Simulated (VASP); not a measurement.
# MgSe (R3m) in VASP: G0W0 quasiparticle levels with PBE

Aim: the G0W0 quasiparticle levels of MgSe with PBE.

All numbers are computed with VASP 6.6.1; they aren't measurements. Logs are shortened: lines on timing, memory, paths and dates and some standing lists are left out, and cuts for length are marked.

## (1) The cell of the first run

The structure is trigonal, space group R3m (No. 160). The conventional cell has a = 4.163 Å, b = 4.163 Å, c = 10.379 Å, α = 90.00°, β = 90.00°, γ = 120.00°. Mg (site symmetry 3m) has 4 Se at 2.56 to 2.57 Å within 3.4 Å. Se (site symmetry 3m) has 4 Mg at 2.56 to 2.57 Å within 3.4 Å.

## (2) G0W0 quasiparticle levels, PBE

POSCAR reads:

```
MgSe
1.0
    0.0349227094      2.9787287807      2.9787287807
    2.9787287807      0.0349227094      2.9787287807
    2.9787287807      2.9787287807      0.0349227094
Mg Se
1 1
Direct
    0.0011017128      0.0011017128      0.0011017128
    0.2488982872      0.2488982872      0.2488982872
```

INCAR.step1 reads:

```
PREC = Accurate
ENCUT = 500
EDIFF = 1E-8
ISMEAR = 0
SIGMA = 0.01
LREAL = F
LASPH = T
NELM = 60
ALGO = Normal
LWAVE = T
LCHARG = F
GGA = PE
```

INCAR.step2 reads:

```
PREC = Accurate
ENCUT = 500
EDIFF = 1E-8
ISMEAR = 0
SIGMA = 0.01
LREAL = F
LASPH = T
NELM = 1
ALGO = Exact
LWAVE = T
LCHARG = F
GGA = PE
NBANDS = 220
LOPTICS = T
ISTART = 1
```

INCAR.step3 reads:

```
PREC = Accurate
ENCUT = 500
EDIFF = 1E-8
ISMEAR = 0
SIGMA = 0.01
LREAL = F
LASPH = T
ALGO = EVGW0
LWAVE = F
LCHARG = F
GGA = PE
NELMGW = 1
NBANDS = 220
ENCUTGW = 150.0
NOMEGA = 96
PRECFOCK = Fast
ISTART = 1
NBANDSGW = 12
OMEGAMAX = 20
```

KPOINTS reads:

```
regular mesh
0
Gamma
  4 4 4
```

Potentials or basis: VASP PAW PBE potentials, release 64 (Mg_GW, Se_GW).

On the command line:

```bash
$ cat potpaw_PBE.64/Mg_GW/POTCAR potpaw_PBE.64/Se_GW/POTCAR > POTCAR
$ cp INCAR.step1 INCAR
$ mpirun -np 1 vasp_std > vasp.out
$ cp INCAR.step2 INCAR
$ mpirun -np 1 vasp_std > vasp.out
$ cp INCAR.step3 INCAR
$ mpirun -np 1 vasp_std > vasp.out
```

OUTCAR:

```text
PREC = Accurate
   ENCUT = 500
   EDIFF = 1E-8
   ISMEAR = 0
   LREAL = F
   LASPH = T
   GGA = PE
   NELMGW = 1
   ENCUTGW = 150.0
   PRECFOCK = Fast
   ISTART = 1

 ion  position               nearest neighbor table
   1  0.001  0.001  0.001-   2 2.56   2 2.56   2 2.56   2 2.57
   2  0.249  0.249  0.249-   1 2.56   1 2.56   1 2.56   1 2.57

  LATTYP: Found a trigonal (rhomboedric) cell.
 ALAT       =     4.2127033949
 COS(alpha) =     0.5116888647

  Lattice vectors:

 A1 = (   0.0349227094,   2.9787287807,   2.9787287807)
 A2 = (   2.9787287807,   0.0349227094,   2.9787287807)
 A3 = (   2.9787287807,   2.9787287807,   0.0349227094)

Analysis of symmetry for initial positions (statically):
=====================================================================
 Subroutine PRICEL returns:
 Original cell was already a primitive cell.

 Routine SETGRP: Setting up the symmetry group for a
 trigonal (rhombohedral) supercell.

 Subroutine GETGRP returns: Found  6 space group operations
 (whereof  6 operations were pure point group operations)
 out of a pool of 12 trial point group operations.

The static configuration has the point symmetry C_3v.

Analysis of symmetry for dynamics (positions and initial velocities):
=====================================================================
 Subroutine PRICEL returns:
 Original cell was already a primitive cell.

 Routine SETGRP: Setting up the symmetry group for a
 trigonal (rhombohedral) supercell.

 Subroutine GETGRP returns: Found  6 space group operations
 (whereof  6 operations were pure point group operations)
 out of a pool of 12 trial point group operations.

The dynamic configuration has the point symmetry C_3v.

 Subroutine INISYM returns: Found  6 space group operations
 (whereof  6 operations are pure point group operations),
 and found     1 'primitive' translations

----------------------------------------------------------------------------------------

                                     Primitive cell

  volume of cell :      51.9299

  direct lattice vectors                    reciprocal lattice vectors
     0.034922709  2.978728781  2.978728781    -0.170837995  0.168858295  0.168858295
     2.978728781  0.034922709  2.978728781     0.168858295 -0.170837995  0.168858295
     2.978728781  2.978728781  0.034922709     0.168858295  0.168858295 -0.170837995

  length of vectors
     4.212703395  4.212703395  4.212703395     0.293618576  0.293618576  0.293618576

  position of ions in fractional coordinates (direct lattice)
     0.001101713  0.001101713  0.001101713
     0.248898287  0.248898287  0.248898287

  ion indices of the primitive-cell ions
   primitive index   ion index
                 1           1
                 2           2

----------------------------------------------------------------------------------------

 KPOINTS: regular mesh

Automatic generation of k-mesh.
 Grid dimensions read from file:
 generate k-points for:    4    4    4

 Generating k-lattice:

  Cartesian coordinates                     Fractional coordinates (reciprocal lattice)
    -0.042709499  0.042214574  0.042214574     0.250000000 -0.000000000 -0.000000000
     0.042214574 -0.042709499  0.042214574    -0.000000000  0.250000000 -0.000000000
     0.042214574  0.042214574 -0.042709499    -0.000000000 -0.000000000  0.250000000

  Length of vectors
     0.073404644  0.073404644  0.073404644

  Shift w.r.t. Gamma in fractional coordinates (k-lattice)
     0.000000000  0.000000000  0.000000000

 Subroutine IBZKPT returns following result:
 ===========================================

 Found     13 irreducible k-points:

 Following reciprocal coordinates:
            Coordinates               Weight
  0.000000  0.000000  0.000000      1.000000
  0.250000 -0.000000 -0.000000      6.000000
  0.500000 -0.000000 -0.000000      3.000000
  0.250000  0.250000 -0.000000      6.000000
  0.500000  0.250000 -0.000000     12.000000
 -0.250000  0.250000  0.000000      6.000000
  0.500000  0.500000 -0.000000      3.000000
  0.250000  0.250000  0.250000      2.000000
  0.500000  0.250000  0.250000      6.000000
 -0.250000  0.250000  0.250000      6.000000
  0.500000  0.500000  0.250000      6.000000
 -0.250000  0.500000  0.250000      6.000000
  0.500000  0.500000  0.500000      1.000000
   k-points           NKPTS =     13   k-points in BZ     NKDIM =     64   number of bands    NBANDS=    220
   number of dos      NEDOS =    301   number of ions     NIONS =      2
   total plane-waves  NPLWV =  32768
   dimension x,y,z NGX =    32 NGY =   32 NGZ =   32
   dimension x,y,z NGXF=    64 NGYF=   64 NGZF=   64
   ions per type =               1   1
   NGX,Y,Z   is equivalent  to a cutoff of  12.63, 12.63, 12.63 a.u.
   NGXF,Y,Z  is equivalent  to a cutoff of  25.26, 25.26, 25.26 a.u.
 SYSTEM =  unknown system
   PREC   = accura    normal or accurate (medium, high low for compatibility)
   ISTART =      1    job   : 0-new  1-cont  2-samecut
   ICHARG =      0    charge: 1-file 2-atom 10-const
   ISPIN  =      1    spin polarized calculation?
   LNONCOLLINEAR =      F non collinear calculations
   LSORBIT =      F    spin-orbit coupling
   LASPH  =      T    aspherical Exc in radial PAW
   ENCUT  =  500.0 eV  36.75 Ry    6.06 a.u.   7.68  7.68  7.68*2*pi/ulx,y,z
   NELM   =     60;   NELMIN=  2; NELMDL=  0     # of ELM steps
   EDIFF  = 0.1E-07   stopping-criterion for ELM
   LREAL  =      F    real-space projection
   EDIFFG = 0.1E-06   stopping-criterion for IOM
   NSW    =      0    number of steps for IOM
   IBRION =     -1    ionic relax: 0-MD 1-quasi-New 2-CG
   NFREE  =      0    steps in history (QN), initial steepest desc. (CG)
   ISIF   =      0    stress and relaxation
   ISYM   =      3    0-nonsym 1-usesym 2-fastsym
   POTIM  = 0.5000    time-step for ionic-motion
   TEBEG  =    0.0;   TEEND  =   0.0 temperature during run
   PSTRESS=    0.0 pullay stress
   NELECT =       8.0000    total number of electrons
   NUPDOWN=      -1.0000    fix difference up-down
   EMIN   =  10.00;   EMAX   =-10.00  energy-range for DOS
   EFERMI =   0.00;   METHOD = LEGACY
   ISMEAR =     0;   SIGMA  =   0.01  broadening in eV -4-tet -1-fermi 0-gaus
   EFERMI_NEDOS =   21; number of points for ismear=-14 and -15
   IALGO  =     38    algorithm
   IMIX   =      4    mixing-type and parameters
     AMIX     =   0.40;   BMIX     =  1.00
     AMIX_MAG =   1.60;   BMIX_MAG =  1.00
  volume/ion in A,a.u.               =      25.96       175.22
  Fermi-wavevector in a.u.,A,eV,Ry     =   0.877605  1.658432 10.479070  0.770190
  Thomas-Fermi vector in A             =   1.997576
   LORBIT       =      0    0 simple, 1 ext, 2 COOP (PROOUT), +10 PAW based schemes
   GGA     = PE    functional components
   LHFCALC =     T    Hartree Fock is set to
   PRECFOCK=fast      Normal, Fast or Accurate (Low or Medium for compatibility)
   ENCUT4O =  -1.0   cutoff for four orbital integrals eV
   NKREDX  =     1    reduce k-point grid by
   NKREDY  =     1    reduce k-point grid by
   NKREDZ  =     1    reduce k-point grid by
   AEXX    =    1.0000 exact exchange contribution
   HFSCREEN=    0.0000 screening length (either q_TF or 0.3 A-1)
   HFSCREENC=   0.0000 screening length for correlation (either q_TF or 0.3 A-1)
   ENCUTFOCK=  -1.0 apply spherical cutoff to Coloumb kernel
   IVDW    =     0    specifies the selected vdW correction
   LEPSILON=     F    determine dielectric tensor
   LRPA    =     F    only Hartree local field effects (RPA)
   LRPAFORCE           =     F    calculate RPA forces
   ENCUTGW             = 150.0    cutoff for response function in eV
   ENCUTGWSOFT         = 120.0    soft cutoff for Coulomb kernel in GW response function in eV
   ENCUTLF             =  -1.0    cutoff for local field effects
   NELMGW              =     1    number of iterations in solving QP/BSE equation
   NELMHF              =     1    number of iterations in the inner HF iteration
   NKREDLFX            =     1    NKREDLFY  =   1   NKREDLFZ  =   1
 non-spin polarized calculation
 Gauss-broadening in eV      SIGMA  =   0.01
  energy-cutoff  :      500.00
  volume of cell :       51.93
 maximum number of plane-waves:      1338
 NGX is ok and might be reduce to    32
  NGX = 18; NGY = 18; NGZ = 18
   NGX = 15   NGY = 15   NGZ = 15
 maximum number of plane-waves:       222
 NGX is ok and might be reduce to    18

 QP shifts <psi_nk| G(iteration)W_0 |psi_nk>: iteration 1
 for sc-GW calculations column KS-energies equals QP-energies in previous step
 and V_xc(KS)=  KS-energies - (<T + V_ion + V_H > + <T+V_H+V_ion>^1  + <V_x>^1)

 k-point   1 :       0.0000    0.0000    0.0000
  band No.  KS-energies  QP-energies   sigma(KS)   V_xc(KS)     V^pw_x(r,r')   Z            occupation Imag(sigma)

      1     -10.8822     -11.8083     -13.5932     -12.2559     -19.7176       0.6925       2.0000       1.2491
      2       0.6849      -0.4594     -13.3152     -11.8223     -14.7472       0.7665       2.0000       0.0324
      3       0.7956      -0.3451     -13.3627     -11.8739     -14.7899       0.7662       2.0000       0.0313
      4       0.7956      -0.3451     -13.3627     -11.8739     -14.7899       0.7662       2.0000       0.0313
      5       3.4316       3.8381      -7.4994      -8.0099      -4.1625       0.7963       0.0000      -0.0559
      6       7.7514       8.2517      -7.4660      -8.1115      -3.4994       0.7750       0.0000      -0.0785
      7       7.9632       8.4717      -7.4880      -8.1455      -3.4830       0.7733       0.0000      -0.0804
      8       7.9632       8.4717      -7.4880      -8.1455      -3.4830       0.7733       0.0000      -0.0804
      9      11.0679      11.5559      -7.8658      -8.5098      -3.4002       0.7577       0.0000      -0.1384
     10      11.0679      11.5559      -7.8658      -8.5098      -3.4002       0.7577       0.0000      -0.1384
     11      12.4911      12.7125      -6.4017      -6.6971      -1.5413       0.7495       0.0000      -0.2544
     12      13.3177      13.3807      -6.5970      -6.6803      -1.5781       0.7561       0.0000      -0.4046

 k-point   2 :       0.2500   -0.0000   -0.0000
  band No.  KS-energies  QP-energies   sigma(KS)   V_xc(KS)     V^pw_x(r,r')   Z            occupation Imag(sigma)
[... 177 lines left out ...]
      1     -10.3307     -11.1077     -13.8574     -12.7462     -19.9223       0.6992       2.0000       1.1589
      2      -2.5278      -3.8000     -11.3872      -9.6241     -13.7637       0.7216       2.0000       0.0863
      3       0.4472      -0.7221     -13.1765     -11.6409     -14.6974       0.7615       2.0000       0.0338
      4       0.4472      -0.7221     -13.1765     -11.6409     -14.6974       0.7615       2.0000       0.0338
      5       5.0880       5.5567      -7.3488      -7.9410      -3.8128       0.7915       0.0000      -0.0608
      6       7.7910       8.2172      -7.2061      -7.7550      -3.2648       0.7764       0.0000      -0.0793
      7       7.7910       8.2172      -7.2061      -7.7550      -3.2648       0.7764       0.0000      -0.0793
      8       8.9855       9.1799      -7.6547      -7.9185      -3.1994       0.7367       0.0000      -0.1272
      9      12.3770      12.5880      -7.2917      -7.5772      -2.3323       0.7390       0.0000      -0.2699
     10      13.4973      13.9450      -8.4660      -9.0671      -3.4909       0.7448       0.0000      -0.3019
     11      13.4973      13.9450      -8.4660      -9.0671      -3.4909       0.7448       0.0000      -0.3019
     12      13.8827      14.3241      -7.2747      -7.8680      -2.1146       0.7440       0.0000      -0.3482
```

It took 8.2 min on 1 thread of Intel Xeon Platinum 8375C at 2.90GHz (Ice Lake), shared host; peak memory 0.66 GiB.

What came out:

- Quasiparticle gap: 4.18 eV
- Least direct quasiparticle gap: 4.18 eV
- Band gap of the starting levels on the mesh: 2.64 eV
- Least direct gap of the starting levels on the mesh: 2.64 eV

Caveat: the k points lie up to 0.46 Å⁻¹ apart; bands, screening cutoff and mesh are small and nothing is extrapolated, so the quasiparticle values aren't converged; the structure was generated, so it needn't be the stable form of MgSe.
